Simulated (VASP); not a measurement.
A run of VASP 6.6.1 is set up as follows.

File POSCAR:

```
Ga4P3N
1.0
    5.2139728300      0.0000000000      0.0000000000
    0.0000000000      5.2139728300      0.0000000000
    0.0000000000      0.0000000000      5.2139728300
N Ga P
1 4 3
Direct
    0.0000000000      0.0000000000      0.0000000000
    0.7722587181      0.7722587181      0.7722587181
    0.2277412819      0.2277412819      0.7722587181
    0.2277412819      0.7722587181      0.2277412819
    0.7722587181      0.2277412819      0.2277412819
    0.5000000000      0.5000000000      0.0000000000
    0.5000000000      0.0000000000      0.5000000000
    0.0000000000      0.5000000000      0.5000000000
```

Contents of INCAR.step1:

```
SYSTEM = Ga4P3N
PREC     = Accurate       ! precision mode
ENCUT    = 520            ! plane-wave cutoff, eV
ISMEAR   = -1             ! smearing method
SIGMA    = 0.02           ! smearing width, eV
LREAL    = .False.        ! projectors in reciprocal space
LASPH    = .True.         ! aspherical terms in the spheres
NELM     = 80             ! most SCF steps
NBANDS   = 46             ! bands
GGA      = PE             ! functional
ALGO     = Normal         ! electronic algorithm
EDIFF    = 1E-4           ! SCF threshold, eV
LWAVE    = .True.         ! write WAVECAR
LCHARG   = .False.        ! write CHGCAR
```

File INCAR.step2:

```
SYSTEM = Ga4P3N
PREC     = Accurate       ! precision mode
ENCUT    = 520            ! plane-wave cutoff, eV
EDIFF    = 1E-7           ! SCF threshold, eV
ISMEAR   = -1             ! smearing method
SIGMA    = 0.02           ! smearing width, eV
LREAL    = .False.        ! projectors in reciprocal space
LASPH    = .True.         ! aspherical terms in the spheres
NELM     = 80             ! most SCF steps
ALGO     = Normal         ! electronic algorithm
ISIF     = 2              ! what is computed and relaxed
LWAVE    = .False.        ! write WAVECAR
LCHARG   = .True.         ! write CHGCAR
METAGGA  = R2SCAN         ! meta-GGA
LMIXTAU  = .True.       
LELF     = .True.         ! ELF
LVHAR    = .True.       
NBANDS   = 46             ! bands
ISTART   = 1
```

Contents of KPOINTS:

```
Automatic mesh
0
Gamma
  6 6 6
  0 0 0
```

Potentials or basis: VASP PAW PBE potentials, release 64 (N, Ga_d, P).

Launch:

```sh
$ cat potpaw_PBE.64/N/POTCAR potpaw_PBE.64/Ga_d/POTCAR potpaw_PBE.64/P/POTCAR > POTCAR
$ cp INCAR.step1 INCAR
$ mpirun -np 1 vasp_std > vasp.out
$ cp INCAR.step2 INCAR
$ mpirun -np 1 vasp_std > vasp.out
```

Question: What does it give for the pressure?

Answer: 0.1 GPa.

Question: Predict the largest force.

Answer: 0.023 eV/Å.

Question: Predict the band gap on the k mesh.

Answer: 0.12 eV (least direct gap 0.45 eV).

Forces on the atoms (eV/Å):
```
N    0.000  0.000  0.000
Ga  -0.014 -0.014 -0.014
Ga   0.014  0.014 -0.014
Ga   0.014 -0.014  0.014
Ga  -0.014  0.014  0.014
P    0.000  0.000  0.000
P    0.000  0.000  0.000
P    0.000  0.000  0.000
```

Caveat: semilocal functionals underestimate gaps, and a narrow one can read as zero; the PAW data sets were made with another functional, which shifts forces and pressure a little. A k mesh can miss the band edges.

Time and hardware: the r2SCAN single point behind this (8 atoms in its input) took 6.2 min (wall time) on one MPI rank of Intel Xeon Platinum 8559C (Emerald Rapids). The host was shared, so the time is rough.
